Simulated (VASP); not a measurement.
# LaSi3Ru (I4mm) in VASP: single point with LDA

Aim: the single point of LaSi3Ru with LDA.

All numbers are computed with VASP 6.6.1; they aren't measurements. Logs are shortened: lines on timing, memory, paths and dates and some standing lists are left out, and cuts for length are marked.

**1. The cell of the first run**

Symmetry: I4mm, No. 107, tetragonal system. The conventional cell has a = 4.349 Å, b = 4.349 Å, c = 10.160 Å, α = 90.00°, β = 90.00°, γ = 90.00°. La (site symmetry 4mm) has 13 Si at 3.18 to 4.25 Å and 5 Ru at 3.46 to 3.49 Å and 4 La at 4.35 Å within 4.4 Å. Within 3.2 Å of Si (site symmetry 4mm) lie 1 Ru at 2.42 Å and 4 Si at 2.70 Å and 4 La at 3.18 Å. Si (site symmetry 2mm) has 2 Ru at 2.42 Å and 6 Si at 2.70 to 3.08 Å and 2 La at 3.26 Å within 3.3 Å. Within 3.2 Å of Ru (site symmetry 4mm) lie 5 Si at 2.42 Å.

**2. Single point, LDA**

INCAR reads:

```
SYSTEM = LaSi3Ru
  ALGO = Normal
  EDIFF = 1E-6
  ENCUT = 500
  GGA = CA
  GGA_COMPAT = .False.
  ISIF = 2
  ISMEAR = 1
  LASPH = .True.
  LCHARG = .False.
  LMAXMIX = 6
  LREAL = .False.
  LWAVE = .False.
  NBANDS = 26
  NELM = 200
  PREC = Accurate
  SIGMA = 0.1
```

KPOINTS reads:

```
k-points
0
Gamma
  9 9 9
  0 0 0
```

POSCAR reads:

```
LaSi3Ru
1.0
   -2.1745578352      2.1745578352      5.0799486511
    2.1745578352     -2.1745578352      5.0799486511
    2.1745578352      2.1745578352     -5.0799486511
La Si Ru
1 3 1
Direct
    0.9992940000      0.9992940000      0.0000000000
    0.4177280000      0.4177280000      0.0000000000
    0.2606650000      0.7606650000      0.5000000000
    0.7606650000      0.2606650000      0.5000000000
    0.6556500000      0.6556500000      0.0000000000
```

Potentials or basis: VASP PAW LDA potentials, release 64 (La, Si, Ru_pv).

The run is started by

```console
cat potpaw_LDA.64/La/POTCAR potpaw_LDA.64/Si/POTCAR potpaw_LDA.64/Ru_pv/POTCAR > POTCAR
mpirun -np 1 vasp_std > vasp.out
```

OUTCAR:

```text
SYSTEM = LaSi3Ru
   EDIFF = 1E-6
   ENCUT = 500
   GGA = CA
   ISIF = 2
   ISMEAR = 1
   LASPH = .True.
   LREAL = .False.
   NELM = 200
   PREC = Accurate

 ion  position               nearest neighbor table
   1  0.999  0.999  0.000-   2 3.18   2 3.18   2 3.18   2 3.18   3 3.26   4 3.26   4 3.26   3 3.26
                             5 3.46   5 3.46   5 3.46   5 3.46   5 3.49
   2  0.418  0.418  0.000-   5 2.42   4 2.70   3 2.70   3 2.70   4 2.70   1 3.18   1 3.18   1 3.18
                             1 3.18
   3  0.261  0.761  0.500-   5 2.42   5 2.42   2 2.70   2 2.70   4 3.08   4 3.08   4 3.08   4 3.08
                             1 3.26   1 3.26
   4  0.761  0.261  0.500-   5 2.42   5 2.42   2 2.70   2 2.70   3 3.08   3 3.08   3 3.08   3 3.08
                             1 3.26   1 3.26
   5  0.656  0.656  0.000-   2 2.42   4 2.42   3 2.42   3 2.42   4 2.42   1 3.46   1 3.46   1 3.46
                             1 3.46   1 3.49

  LATTYP: Found a body centered tetragonal cell.
 ALAT       =     4.3491156704
 C/A-ratio  =     2.3360834874

  Lattice vectors:

 A1 = (  -2.1745578352,   2.1745578352,   5.0799486511)
 A2 = (   2.1745578352,  -2.1745578352,   5.0799486511)
 A3 = (   2.1745578352,   2.1745578352,  -5.0799486511)

Analysis of symmetry for initial positions (statically):
=====================================================================
 Subroutine PRICEL returns:
 Original cell was already a primitive cell.

 Routine SETGRP: Setting up the symmetry group for a
 body centered tetragonal supercell.

 Subroutine GETGRP returns: Found  8 space group operations
 (whereof  8 operations were pure point group operations)
 out of a pool of 16 trial point group operations.

The static configuration has the point symmetry C_4v.

Analysis of symmetry for dynamics (positions and initial velocities):
=====================================================================
 Subroutine PRICEL returns:
 Original cell was already a primitive cell.

 Routine SETGRP: Setting up the symmetry group for a
 body centered tetragonal supercell.

 Subroutine GETGRP returns: Found  8 space group operations
 (whereof  8 operations were pure point group operations)
 out of a pool of 16 trial point group operations.

The dynamic configuration has the point symmetry C_4v.

 Subroutine INISYM returns: Found  8 space group operations
 (whereof  8 operations are pure point group operations),
 and found     1 'primitive' translations

[... 104 lines left out ...]
   IBRION =     -1    ionic relax: 0-MD 1-quasi-New 2-CG
   NFREE  =      0    steps in history (QN), initial steepest desc. (CG)
   ISIF   =      2    stress and relaxation
   ISYM   =      2    0-nonsym 1-usesym 2-fastsym
   POTIM  = 0.5000    time-step for ionic-motion
   TEBEG  =    0.0;   TEEND  =   0.0 temperature during run
   PSTRESS=    0.0 pullay stress
   NELECT =      37.0000    total number of electrons
   NUPDOWN=      -1.0000    fix difference up-down
   EMIN   =  10.00;   EMAX   =-10.00  energy-range for DOS
   EFERMI =   0.00;   METHOD = LEGACY
   ISMEAR =     1;   SIGMA  =   0.10  broadening in eV -4-tet -1-fermi 0-gaus
   EFERMI_NEDOS =   21; number of points for ismear=-14 and -15
   IALGO  =     38    algorithm
   IMIX   =      4    mixing-type and parameters
     AMIX     =   0.40;   BMIX     =  1.00
     AMIX_MAG =   1.60;   BMIX_MAG =  1.00
  volume/ion in A,a.u.               =      19.22       129.68
  Fermi-wavevector in a.u.,A,eV,Ry     =   1.191027  2.250715 19.300485  1.418546
  Thomas-Fermi vector in A             =   2.327098
   LORBIT       =      0    0 simple, 1 ext, 2 COOP (PROOUT), +10 PAW based schemes
   GGA     = CA    functional components
   LHFCALC =     F    Hartree Fock is set to
   AEXX    =    0.0000 exact exchange contribution
   IVDW    =     0    specifies the selected vdW correction
   LEPSILON=     F    determine dielectric tensor
   LRPA    =     F    only Hartree local field effects (RPA)
 non-spin polarized calculation
 Methfessel and Paxton  Order N= 1 SIGMA  =   0.10
  energy-cutoff  :      500.00
  volume of cell :       96.09
 maximum number of plane-waves:      2458
 NGX is ok and might be reduce to    48

 number of electron      37.0000001 magnetization

 Free energy of the ion-electron system (eV)
  ---------------------------------------------------
  ext. energy  EPLUGINS =         0.00000000
  ---------------------------------------------------
  free energy    TOTEN  =       -37.65099698 eV

  energy without entropy =      -37.65054912  energy(sigma->0) =      -37.65084769

 E-fermi :   8.6813     XC(G=0): -11.0465

 val. band max:        8.6810913962   @ k =  -0.4444  -0.4444   0.2222
 cond. band min:       8.6880221519   @ k =  -0.2222  -0.4444   0.2222
 fundamental gap:      0.0069307557
 Fermi energy:         8.6813366904

 k-point     1 :       0.0000    0.0000    0.0000
  band No.  band energies     occupation
      1     -33.2469      2.00000
      2     -33.2469      2.00000
      3     -33.2331      2.00000
      4     -23.4686      2.00000
      5      -7.3893      2.00000
      6      -7.1931      2.00000
[... 685 lines left out ...]
     25      10.9978      0.00000
     26      11.0501      0.00000

 [... further k-points ...]

------------------------ aborting loop because EDIFF is reached ----------------------------------------

  FORCE on cell =-STRESS in cart. coord.  units (eV):
  Direction    XX          YY          ZZ          XY          YZ          ZX
  --------------------------------------------------------------------------------------
  -------------------------------------------------------------------------------------
  Total       -6.5713752     -6.5713752     -7.0236195      0.0000000      0.0000000      0.0000000
  in kB     -109.5735186   -109.5735186   -117.1144050      0.0000000      0.0000000      0.0000000
  external PRESSURE =    -112.0871474 kB  Pullay stress =       0.0000000 kB

 VOLUME and BASIS-vectors are now :
 -----------------------------------------------------------------------------
  energy-cutoff  :      500.00
  volume of cell :       96.09
      direct lattice vectors                 reciprocal lattice vectors
    -2.174557835  2.174557835  5.079948651     0.000000000  0.229931801  0.098426192
     2.174557835 -2.174557835  5.079948651     0.229931801  0.000000000  0.098426192
     2.174557835  2.174557835 -5.079948651     0.229931801  0.229931801  0.000000000

 POSITION                                       TOTAL-FORCE (eV/Angst)
 -----------------------------------------------------------------------------------
      0.00000      0.00000     10.15272        -0.000000     -0.000000     -0.126236
      0.00000      0.00000      4.24407         0.000000      0.000000      0.385869
      2.17456      0.00000      2.64833        -0.000000     -0.000000     -0.263371
      0.00000      2.17456      2.64833        -0.000000     -0.000000     -0.263371
      0.00000      0.00000      6.66134         0.000000      0.000000      0.267109
 -----------------------------------------------------------------------------------
    total drift:                                0.000000      0.000000     -0.001411

  FREE ENERGIE OF THE ION-ELECTRON SYSTEM (eV)
  ---------------------------------------------------
  free  energy   TOTEN  =       -37.6509969751 eV

  energy  without entropy=      -37.6505491153  energy(sigma->0) =      -37.65084769
```

OSZICAR:

```text
N       E                     dE             d eps       ncg     rms          rms(c)
DAV:   1     0.289487394015E+03    0.28949E+03   -0.15831E+04  4572   0.174E+03
DAV:   2     0.403372173370E+01   -0.28545E+03   -0.27131E+03  4406   0.334E+02
DAV:   3    -0.354659680644E+02   -0.39500E+02   -0.37455E+02  5552   0.128E+02
DAV:   4    -0.383522166099E+02   -0.28862E+01   -0.28135E+01  6806   0.349E+01
DAV:   5    -0.384593948509E+02   -0.10718E+00   -0.10697E+00  5886   0.555E+00    0.131E+01
DAV:   6    -0.382587345157E+02    0.20066E+00   -0.10122E+01  5848   0.172E+01    0.531E+00
DAV:   7    -0.377395167682E+02    0.51922E+00   -0.51793E+00  5848   0.137E+01    0.472E+00
DAV:   8    -0.376638843346E+02    0.75632E-01   -0.66759E-01  5696   0.501E+00    0.898E-01
DAV:   9    -0.376528884056E+02    0.10996E-01   -0.16442E-01  5968   0.207E+00    0.463E-01
DAV:  10    -0.376509310721E+02    0.19573E-02   -0.13790E-02  5598   0.763E-01    0.137E-01
DAV:  11    -0.376509929342E+02   -0.61862E-04   -0.18073E-03  6624   0.245E-01    0.588E-02
DAV:  12    -0.376509968724E+02   -0.39381E-05   -0.58410E-05  6112   0.449E-02    0.143E-02
DAV:  13    -0.376509969751E+02   -0.10269E-06   -0.70438E-06  6088   0.181E-02
   1 F= -.37650997E+02 E0= -.37650848E+02  d E =-.447860E-03
```

It took 5.8 min on 1 thread of Intel Xeon 8481C, shared host; peak memory 0.41 GiB.

What came out:

```yaml
Free_energy: -37.6510 eV
Pressure: -11.2 GPa
Largest_force: 0.386 eV/Å
Band_gap_on_the_k_mesh: zero (an odd number of electrons rules out a gap without spin polarisation)
```

Forces in eV/Å, atoms in the order of the input:
```
La   0.000  0.000 -0.126
Si   0.000  0.000  0.386
Si   0.000  0.000 -0.263
Si   0.000  0.000 -0.263
Ru   0.000  0.000  0.267
```

Stress tensor (GPa, compression positive):
```
-10.96   0.00   0.00
  0.00 -10.96   0.00
  0.00   0.00 -11.71
```

Levels at points of the mesh, in eV from the Fermi level:
| k point | band 16 | band 17 | band 18 | band 19 | band 20 | band 21 | band 22 | band 23 |
| --- | --- | --- | --- | --- | --- | --- | --- | --- |
| (0.00, 0.00, 0.00) | -1.66 | -0.75 | -0.75 | 0.48 | 0.48 | 1.58 | 2.07 | 2.15 |

Caveat: the cell stands under tension; spin-orbit coupling is left out, which moves the levels of the heavy elements; an odd number of electrons without spin polarisation forces a metal; a magnetic or distorted state may lie lower.
